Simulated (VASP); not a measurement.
Ti, 2 atoms in the cell. The structure is hexagonal, space group P6_3/mmc (No. 194). Conventional cell: a = 2.185 Å, b = 2.185 Å, c = 4.285 Å, α = 90.00°, β = 90.00°, γ = 120.00°. Within 2.9 Å of Ti (site symmetry -6m2) lie 12 Ti at 2.19 to 2.49 Å. 

| Property | Result |
| --- | --- |
| Program | VASP 6.6.1 |
| Task | single point |
| Functional | LDA |
| Potentials or basis | VASP PAW LDA potentials, release 64 (Ti_sv) |
| Cutoff | 500 eV |
| k mesh | 15 × 15 × 8 |
| Occupations | fermi-dirac, width 0.05 eV |
| Spin | no spin polarisation |
| Dipole correction | no |
| Further INCAR settings | ALGO = Normal; EDIFF = 1e-06; NBANDS = 19 |

Potentials or basis: VASP PAW LDA potentials, release 64 (Ti_sv).

Launch:

```console
$ cat potpaw_LDA.64/Ti_sv/POTCAR > POTCAR
$ mpirun -np 1 vasp_std > vasp.out
```

Hardware: 1 thread of Intel(R) Xeon(R) Processor (Emerald Rapids), on a shared host.

Q: How long does it take, and how much memory?

A: It took 44 s on 1 thread of Intel(R) Xeon(R) Processor (Emerald Rapids) (shared host), peak memory 0.15 GiB. Counts: scf iterations 14, k points 135.
